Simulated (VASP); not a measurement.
# NaInH4 (F-43m) in VASP: settings compared

The runs below take NaInH4 through relaxation of cell and atoms, single point, with PBEsol, r2SCAN+rVV10.

Everything below comes from runs of VASP 6.6.1. Logs are shortened: lines on timing, memory, paths and dates and some standing lists are left out, and cuts for length are marked.

**1. The cell of the first run**

It takes space group F-43m (No. 216, cubic). Conventional cell: a = 6.901 Å, b = 6.901 Å, c = 6.901 Å, α = 90.00°, β = 90.00°, γ = 90.00°. Na (site symmetry -43m) has 12 H at 2.86 Å and 4 In at 2.99 Å within 3.8 Å. Within 3.8 Å of In (site symmetry -43m) lie 12 H at 2.86 Å and 4 Na at 2.99 Å. H (site symmetry 3m) has 6 H at 2.42 to 2.46 Å and 3 In at 2.86 Å and 3 Na at 2.86 Å within 3.2 Å.

**2. Relaxation of cell and atoms, PBEsol**

Input file INCAR:

```
SYSTEM = NaInH4
PREC = Accurate
ENCUT = 500
EDIFF = 1E-7
ISMEAR = -1
SIGMA = 0.03
LREAL = .False.
LASPH = .True.
NELM = 120
ALGO = Normal
ISIF = 3
LWAVE = .False.
LCHARG = .False.
GGA = PS
IBRION = 2
NSW = 100
EDIFFG = -0.01
GGA_COMPAT = .False.
NELMIN = 4
```

Input file KPOINTS:

```
regular mesh
0
Gamma
  6 6 6
  0 0 0
```

Input file POSCAR:

```
NaInH4
1.0
    0.0000000000      3.4507100600      3.4507100600
    3.4507100600      0.0000000000      3.4507100600
    3.4507100600      3.4507100600      0.0000000000
Na In H
1 1 4
Direct
    0.2500000000      0.2500000000      0.2500000000
    0.0000000000      0.0000000000      0.0000000000
    0.6260209800      0.6260209800      0.6260209800
    0.6260209800      0.6260209800      0.1219370600
    0.6260209800      0.1219370600      0.6260209800
    0.1219370600      0.6260209800      0.6260209800
```

Potentials or basis: VASP PAW PBE potentials, release 64 (Na_pv, In_d, H).

Launch:

```bash
cat potpaw_PBE.64/Na_pv/POTCAR potpaw_PBE.64/In_d/POTCAR potpaw_PBE.64/H/POTCAR > POTCAR
mpirun -np 1 vasp_std > vasp.out
```

OUTCAR:

```text
SYSTEM = NaInH4
   PREC = Accurate
   ENCUT = 500
   EDIFF = 1E-7
   ISMEAR = -1
   LREAL = .False.
   LASPH = .True.
   NELM = 120
   ISIF = 3
   GGA = PS
   IBRION = 2
   NSW = 100
   EDIFFG = -0.01
   NELMIN = 4

 ion  position               nearest neighbor table
   1  0.250  0.250  0.250-   2 2.99   2 2.99   2 2.99   2 2.99
   2  0.000  0.000  0.000-   1 2.99   1 2.99   1 2.99   1 2.99
   3  0.626  0.626  0.626-
   4  0.626  0.626  0.122-
   5  0.626  0.122  0.626-
   6  0.122  0.626  0.626-

  LATTYP: Found a face centered cubic cell.
 ALAT       =     6.9014201200

  Lattice vectors:

 A1 = (   0.0000000000,   3.4507100600,   3.4507100600)
 A2 = (   3.4507100600,   0.0000000000,   3.4507100600)
 A3 = (   3.4507100600,   3.4507100600,   0.0000000000)

Analysis of symmetry for initial positions (statically):
=====================================================================
 Subroutine PRICEL returns:
 Original cell was already a primitive cell.

 Routine SETGRP: Setting up the symmetry group for a
 face centered cubic supercell.

 Subroutine GETGRP returns: Found 24 space group operations
 (whereof 24 operations were pure point group operations)
 out of a pool of 48 trial point group operations.

The static configuration has the point symmetry T_d .

Analysis of symmetry for dynamics (positions and initial velocities):
=====================================================================
 Subroutine PRICEL returns:
 Original cell was already a primitive cell.

 Routine SETGRP: Setting up the symmetry group for a
 face centered cubic supercell.

 Subroutine GETGRP returns: Found 24 space group operations
 (whereof 24 operations were pure point group operations)
 out of a pool of 48 trial point group operations.

The dynamic configuration has the point symmetry T_d .

 Subroutine INISYM returns: Found 24 space group operations
 (whereof 24 operations are pure point group operations),
 and found     1 'primitive' translations

----------------------------------------------------------------------------------------

                                     Primitive cell

  volume of cell :      82.1780

  direct lattice vectors                    reciprocal lattice vectors
     0.000000000  3.450710060  3.450710060    -0.144897714  0.144897714  0.144897714
     3.450710060  0.000000000  3.450710060     0.144897714 -0.144897714  0.144897714
     3.450710060  3.450710060  0.000000000     0.144897714  0.144897714 -0.144897714

  length of vectors
     4.880040967  4.880040967  4.880040967     0.250970203  0.250970203  0.250970203

  position of ions in fractional coordinates (direct lattice)
     0.250000000  0.250000000  0.250000000
     0.000000000  0.000000000  0.000000000
     0.626020980  0.626020980  0.626020980
     0.626020980  0.626020980  0.121937060
     0.626020980  0.121937060  0.626020980
     0.121937060  0.626020980  0.626020980

  ion indices of the primitive-cell ions
   primitive index   ion index
                 1           1
                 2           2
                 3           3
                 4           4
                 5           5
                 6           6

----------------------------------------------------------------------------------------

 KPOINTS: regular mesh

Automatic generation of k-mesh.
 Grid dimensions read from file:
 generate k-points for:    6    6    6

 Generating k-lattice:

  Cartesian coordinates                     Fractional coordinates (reciprocal lattice)
    -0.024149619  0.024149619  0.024149619     0.166666667  0.000000000  0.000000000
     0.024149619 -0.024149619  0.024149619     0.000000000  0.166666667  0.000000000
     0.024149619  0.024149619 -0.024149619     0.000000000  0.000000000  0.166666667

  Length of vectors
     0.041828367  0.041828367  0.041828367

  Shift w.r.t. Gamma in fractional coordinates (k-lattice)
     0.000000000  0.000000000  0.000000000

 Subroutine IBZKPT returns following result:
 ===========================================

 Found     16 irreducible k-points:

 Following reciprocal coordinates:
            Coordinates               Weight
  0.000000  0.000000  0.000000      1.000000
  0.166667  0.000000  0.000000      8.000000
  0.333333  0.000000  0.000000      8.000000
  0.500000  0.000000  0.000000      4.000000
  0.166667  0.166667  0.000000      6.000000
  0.333333  0.166667  0.000000     24.000000
[... 8 lines left out ...]
 -0.333333  0.333333  0.166667     24.000000
 -0.333333  0.500000  0.166667     12.000000
   k-points           NKPTS =     16   k-points in BZ     NKDIM =     16   number of bands    NBANDS=     16
   number of dos      NEDOS =    301   number of ions     NIONS =      6
   total plane-waves  NPLWV =  46656
   dimension x,y,z NGX =    36 NGY =   36 NGZ =   36
   dimension x,y,z NGXF=    72 NGYF=   72 NGZF=   72
   ions per type =               1   1   4
   NGX,Y,Z   is equivalent  to a cutoff of  12.26, 12.26, 12.26 a.u.
[... 21 lines left out ...]
   PSTRESS=    0.0 pullay stress
   NELECT =      24.0000    total number of electrons
   NUPDOWN=      -1.0000    fix difference up-down
   EMIN   =  10.00;   EMAX   =-10.00  energy-range for DOS
   EFERMI =   0.00;   METHOD = LEGACY
   ISMEAR =    -1;   SIGMA  =   0.03  broadening in eV -4-tet -1-fermi 0-gaus
   EFERMI_NEDOS =   21; number of points for ismear=-14 and -15
   IALGO  =     38    algorithm
   IMIX   =      4    mixing-type and parameters
     AMIX     =   0.40;   BMIX     =  1.00
     AMIX_MAG =   1.60;   BMIX_MAG =  1.00
  volume/ion in A,a.u.               =      13.70        92.43
  Fermi-wavevector in a.u.,A,eV,Ry     =   1.086159  2.052543 16.051359  1.179742
  Thomas-Fermi vector in A             =   2.222289
   LORBIT       =      0    0 simple, 1 ext, 2 COOP (PROOUT), +10 PAW based schemes
   GGA     = PS    functional components
   LHFCALC =     F    Hartree Fock is set to
   AEXX    =    0.0000 exact exchange contribution
   IVDW    =     0    specifies the selected vdW correction
   LEPSILON=     F    determine dielectric tensor
   LRPA    =     F    only Hartree local field effects (RPA)
 conjugate gradient relaxation of ions
 non-spin polarized calculation
  energy-cutoff  :      500.00
  volume of cell :       82.18
 maximum number of plane-waves:      2100
   NGX = 17   NGY = 17   NGZ = 17

--------------------------------------- Ionic step        1  -------------------------------------------

 number of electron      23.9999999 magnetization

 Free energy of the ion-electron system (eV)
  ---------------------------------------------------
  ext. energy  EPLUGINS =         0.00000000
  ---------------------------------------------------
  free energy    TOTEN  =       -12.03723677 eV

  energy without entropy =      -12.03044954  energy(sigma->0) =      -12.03384316

------------------------ aborting loop because EDIFF is reached ----------------------------------------

  FORCE on cell =-STRESS in cart. coord.  units (eV):
  Direction    XX          YY          ZZ          XY          YZ          ZX
  --------------------------------------------------------------------------------------
  -------------------------------------------------------------------------------------
  Total       -4.0736867     -4.0736867     -4.0736867      0.0000000     -0.0000000      0.0000000
  in kB      -79.4223630    -79.4223630    -79.4223630      0.0000000     -0.0000000      0.0000000
  external PRESSURE =     -79.4223630 kB  Pullay stress =       0.0000000 kB
[... 67 lines left out ...]
--------------------------------------- Ionic step        3  -------------------------------------------

 number of electron      24.0000012 magnetization

 E-fermi :   3.0026     XC(G=0):  -9.6392

 val. band max:        2.9862943753   @ k =   0.3333   0.0000   0.0000
 cond. band min:       3.1405670413   @ k =   0.1667   0.0000   0.0000
 fundamental gap:      0.1542726659
 Fermi energy:         3.0026214652

 k-point     1 :       0.0000    0.0000    0.0000
  band No.  band energies     occupation
      1     -20.8006      2.00000
      2     -20.8006      2.00000
      3     -20.8006      2.00000
      4     -11.3869      2.00000
      5     -11.3869      2.00000
      6     -11.3869      2.00000
[... 326 lines left out ...]
  FREE ENERGIE OF THE ION-ELECTRON SYSTEM (eV)
  ---------------------------------------------------
  free  energy   TOTEN  =       -12.7763380649 eV

  energy  without entropy=      -12.7714012866  energy(sigma->0) =      -12.77386968

 E-fermi :   6.0926     XC(G=0): -11.1166

 val. band max:        6.0219944581   @ k =   0.3333   0.0000   0.0000
 cond. band min:       6.2455129327   @ k =   0.1667   0.0000   0.0000
 fundamental gap:      0.2235184746
 Fermi energy:         6.0925607532

 k-point     1 :       0.0000    0.0000    0.0000
  band No.  band energies     occupation
      1     -18.2845      2.00000
      2     -18.2845      2.00000
      3     -18.2845      2.00000
      4      -8.6915      2.00000
      5      -8.6915      2.00000
      6      -8.6915      2.00000
[... 281 lines left out ...]
      3     -18.2854      2.00000
      4      -8.7731      2.00000
      5      -8.7431      2.00000
      6      -8.6668      2.00000
[... 8 lines left out ...]
     15      11.9428      0.00000
     16      13.3532      0.00000

[... ionic steps 4 to 9 ...]

--------------------------------------- Ionic step       10  -------------------------------------------

 number of electron      23.9999989 magnetization

------------------------ aborting loop because EDIFF is reached ----------------------------------------
[... 75 lines left out ...]
--------------------------------------- Ionic step       12  -------------------------------------------

 number of electron      23.9999988 magnetization

 Free energy of the ion-electron system (eV)
  ---------------------------------------------------
  ext. energy  EPLUGINS =         0.00000000
  ---------------------------------------------------
  free energy    TOTEN  =       -12.83996255 eV

  energy without entropy =      -12.83683355  energy(sigma->0) =      -12.83839805

 E-fermi :   3.7230     XC(G=0):  -9.9926

 val. band max:        3.6720861824   @ k =   0.3333   0.0000   0.0000
 cond. band min:       3.8143316142   @ k =   0.1667   0.0000   0.0000
 fundamental gap:      0.1422454318
 Fermi energy:         3.7230072436

 k-point     1 :       0.0000    0.0000    0.0000
  band No.  band energies     occupation
      1     -20.1921      2.00000
      2     -20.1921      2.00000
      3     -20.1921      2.00000
      4     -10.8020      2.00000
      5     -10.8020      2.00000
      6     -10.8020      2.00000
[... 326 lines left out ...]
  FREE ENERGIE OF THE ION-ELECTRON SYSTEM (eV)
  ---------------------------------------------------
  free  energy   TOTEN  =       -12.8399625456 eV

  energy  without entropy=      -12.8368335456  energy(sigma->0) =      -12.83839805

 reached required accuracy - stopping structural energy minimisation
```

It took 2.9 min on 1 thread of Intel Xeon (Emerald Rapids), shared host; peak memory 0.23 GiB.

Results:

* Free energy: -12.8400 eV
* Relaxed volume: 9.73 Å³/atom
* Relaxed cell: a = 4.354 Å, b = 4.354 Å, c = 4.354 Å, α = 60.00°, β = 60.00°, γ = 60.00°
* Space group after relaxing (to 0.1 Å): F-43m (No. 216)
* Energy gained by relaxing: 133.8 meV/atom
* Ionic steps: 12
* Pressure after relaxing: -0.1 GPa
* Band gap on the k mesh: zero (bands 12 and 13 overlap by 2.00 eV)

The path:
```
step  energy change (eV)  largest force (eV/Å)  pressure (GPa)  volume (Å³)
   1              0.0000                0.0363           -7.94        82.18
   2             -0.3685                0.0279           -6.99        74.36
   3             -0.7391                0.0020           -3.38        63.53
   4             -0.0709                0.1177           22.10        45.13
   5             -0.7917                0.0315           -1.26        59.97
   6             -0.7982                0.0433            0.09        58.23
   7             -0.7980                0.0407           -0.26        58.66
   8             -0.7985                0.0391           -0.25        58.64
   9             -0.7998                0.0333           -0.24        58.59
  10             -0.8018                0.0192           -0.19        58.49
  11             -0.8024                0.0120           -0.03        58.28
  12             -0.8027                0.0006           -0.09        58.36
```

Final structure:
```
Na In H
1.0
     0.00000    3.07857    3.07857
     3.07857    0.00000    3.07857
     3.07857    3.07857    0.00000
Na In H
1 1 4
Direct
  0.25000 0.25000 0.25000
  0.00000 0.00000 0.00000
  0.62166 0.62166 0.62166
  0.62166 0.62166 0.13502
  0.62166 0.13502 0.62166
  0.13502 0.62166 0.62166
```

Caveat: the volume moved by over 15 % at a fixed basis, so the end points are rough; the PAW data sets were made with another functional, which shifts forces and pressure a little; spin-orbit coupling is left out, which moves the levels of the heavy elements.

**3. Single point, PBEsol**

This run uses another cell than the first one, of 9.69 Å³/atom.

Input file INCAR:

```
SYSTEM = NaInH4
  ALGO = Normal
  EDIFF = 1E-6
  ENCUT = 500
  GGA = PS
  GGA_COMPAT = .FALSE.
  ISIF = 2
  ISMEAR = -1
  LASPH = .TRUE.
  LCHARG = .FALSE.
  LREAL = .FALSE.
  LWAVE = .FALSE.
  NBANDS = 21
  NELM = 120
  PREC = Accurate
  SIGMA = 0.03
```

Input file KPOINTS:

```
k-points
0
G
  6 6 6
  0 0 0
```

Input file POSCAR:

```
NaInH4
1.0
    0.0000000000      3.0748444910      3.0748444910
    3.0748444910      0.0000000000      3.0748444910
    3.0748444910      3.0748444910      0.0000000000
Na In H
1 1 4
Direct
    0.2500000000      0.2500000000      0.2500000000
    0.0000000000      0.0000000000      0.0000000000
    0.6216832398      0.6216832398      0.6216832398
    0.6216832398      0.6216832398      0.1349502806
    0.6216832398      0.1349502806      0.6216832398
    0.1349502806      0.6216832398      0.6216832398
```

Potentials or basis: VASP PAW PBE potentials, release 64 (Na_pv, In_d, H).

Launch:

```bash
cat potpaw_PBE.64/Na_pv/POTCAR potpaw_PBE.64/In_d/POTCAR potpaw_PBE.64/H/POTCAR > POTCAR
mpirun -np 1 vasp_std > vasp.out
```

Run time: 14 s. Hardware: 1 thread of Intel Xeon 8481C, shared host; peak memory 0.18 GiB.

The run converged. Its results:

| Quantity | Value |
| --- | --- |
| Free energy | -12.8291 eV |
| Pressure | 0.0 GPa |
| Band gap on the k mesh | zero (bands 12 and 13 overlap by 2.01 eV) |

Levels at points of the mesh, in eV from the Fermi level:
```
           k point  band 8  band 9  band 10  band 11  band 12  band 13  band 14  band 15  band 16  band 17
(0.00, 0.00, 0.00)  -14.49   -9.24     0.18     0.18     0.18     1.37     3.75     3.75     3.75     7.28
(0.50, 0.00, 0.00)  -14.48   -6.66    -5.84    -0.11    -0.11     0.77     2.87     2.87     4.70     9.52
(0.50, 0.50, 0.00)  -14.47   -5.62    -5.04    -2.23    -1.71    -1.71     2.53     6.31     6.31    11.57
```

Caveat: the PAW data sets were made with another functional, which shifts forces and pressure a little; spin-orbit coupling is left out, which moves the levels of the heavy elements.

**4. Relaxation of cell and atoms, r2SCAN+rVV10**

This run uses another cell than the first one, of 9.69 Å³/atom.

POSCAR is that of step 3.

Input file INCAR.step1:

```
SYSTEM = NaInH4
PREC     = Accurate       ! precision mode
ENCUT    = 550            ! plane-wave cutoff, eV
ISMEAR   = -1             ! smearing method
SIGMA    = 0.03           ! smearing width, eV
LREAL    = .FALSE.        ! projectors in reciprocal space
LASPH    = .TRUE.         ! aspherical terms in the spheres
NELM     = 120            ! most SCF steps
GGA      = PE             ! functional
ALGO     = Normal         ! electronic algorithm
EDIFF    = 1E-5           ! SCF threshold, eV
LWAVE    = .TRUE.         ! write WAVECAR
LCHARG   = .FALSE.        ! write CHGCAR
GGA_COMPAT= .FALSE.      
IBRION   = 2              ! ionic algorithm
ISIF     = 3              ! what is computed and relaxed
EDIFFG   = -0.005         ! ionic threshold
NELMIN   = 4            
NSW      = 100            ! ionic steps
```

Input file INCAR.step2:

```
SYSTEM = NaInH4
PREC     = Accurate       ! precision mode
ENCUT    = 550            ! plane-wave cutoff, eV
EDIFF    = 1E-7           ! SCF threshold, eV
ISMEAR   = -1             ! smearing method
SIGMA    = 0.03           ! smearing width, eV
LREAL    = .FALSE.        ! projectors in reciprocal space
LASPH    = .TRUE.         ! aspherical terms in the spheres
NELM     = 120            ! most SCF steps
ALGO     = Normal         ! electronic algorithm
ISIF     = 3              ! what is computed and relaxed
LWAVE    = .FALSE.        ! write WAVECAR
LCHARG   = .FALSE.        ! write CHGCAR
METAGGA  = R2SCAN         ! meta-GGA
LMIXTAU  = .TRUE.       
LUSE_VDW = .TRUE.       
IVDW_NL  = 2            
BPARAM   = 11.95        
CPARAM   = 0.0093       
IBRION   = 2              ! ionic algorithm
NSW      = 100            ! ionic steps
EDIFFG   = -0.01          ! ionic threshold
ISTART   = 1            
GGA_COMPAT= .FALSE.      
NELMIN   = 4
```

Input file KPOINTS:

```
Automatic mesh
0
G
  6 6 6
  0 0 0
```

Launch:

```bash
cat potpaw_PBE.64/Na_pv/POTCAR potpaw_PBE.64/In_d/POTCAR potpaw_PBE.64/H/POTCAR > POTCAR
cp INCAR.step1 INCAR
mpirun -np 1 vasp_std > vasp.out
cp INCAR.step2 INCAR
mpirun -np 1 vasp_std > vasp.out
```

Wall time 4.6 min (1 thread of Intel Xeon 8481C, shared host); peak memory 0.4 GiB.

The run converged. Its results:

| Item | Value |
| --- | --- |
| Free energy | -34.0564 eV |
| Pressure after relaxing | -0.1 GPa |
| Band gap on the k mesh | zero (bands 12 and 13 overlap by 2.02 eV) |

Forces in eV/Å, atoms in the order of the input:
```
Na   0.000  0.000  0.000
In   0.000  0.000  0.000
H    0.001  0.001  0.001
H   -0.001 -0.001  0.001
H   -0.001  0.001 -0.001
H    0.001 -0.001 -0.001
```

Final structure:
```xyz
6
Lattice="0.0000 3.0748 3.0748 3.0748 0.0000 3.0748 3.0748 3.0748 0.0000" Properties=species:S:1:pos:R:3 pbc="T T T"
Na    1.5374    1.5374    1.5374
In    0.0000    0.0000    0.0000
H     3.8232    3.8232    3.8232
H     2.3265    2.3265    3.8232
H     2.3265    3.8232    2.3265
H     3.8232    2.3265    2.3265
```

Levels at points of the mesh, in eV from the Fermi level:
| k point | band 8 | band 9 | band 10 | band 11 | band 12 | band 13 | band 14 | band 15 | band 16 |
| --- | --- | --- | --- | --- | --- | --- | --- | --- | --- |
| (0.00, 0.00, 0.00) | -15.06 | -9.50 | 0.19 | 0.19 | 0.19 | 1.80 | 4.12 | 4.12 | 4.12 |
| (0.50, 0.00, 0.00) | -15.05 | -6.85 | -5.92 | -0.11 | -0.11 | 1.04 | 3.26 | 3.26 | 5.43 |
| (0.50, 0.50, 0.00) | -15.04 | -5.72 | -5.17 | -2.12 | -1.72 | -1.72 | 3.15 | 6.84 | 6.84 |

Caveat: the PAW data sets were made with another functional, which shifts forces and pressure a little; spin-orbit coupling is left out, which moves the levels of the heavy elements.

**5. Summary**

| task | level | cell | cutoff (eV) | gap on the mesh (eV) | pressure (GPa) | relaxed volume (Å³/atom) |
| --- | --- | --- | --- | --- | --- | --- |
| relaxation of cell and atoms | PBEsol | relaxed from a = 4.880 Å, angles 60.0°, 6 atoms, atomic positions A | 500 | none | -0.1 | 9.73 |
| single point | PBEsol | a = 4.348 Å, angles 60.0°, 6 atoms, atomic positions B | 500 | none | 0.0 | - |
| relaxation of cell and atoms | r2SCAN+rVV10 | relaxed from a = 4.348 Å, angles 60.0°, 6 atoms, atomic positions B | 550 | none | -0.1 | 9.69 |

Alike in all rows: potentials or basis VASP PAW PBE potentials, release 64 (Na_pv, In_d, H); no spin polarisation; k mesh 6 × 6 × 6; smearing fermi-dirac 0.03 eV.

Caveats: the PAW data sets were made with another functional, which shifts forces and pressure a little; spin-orbit coupling is left out, which moves the levels of the heavy elements; the volume moved by over 15 % at a fixed basis, so the end points are rough (at least some runs).

Total energies depend on the potentials used, so only differences within one code and one set of settings carry meaning.

The gap in the log of VASP goes by the Fermi energy; the results here count the filled bands.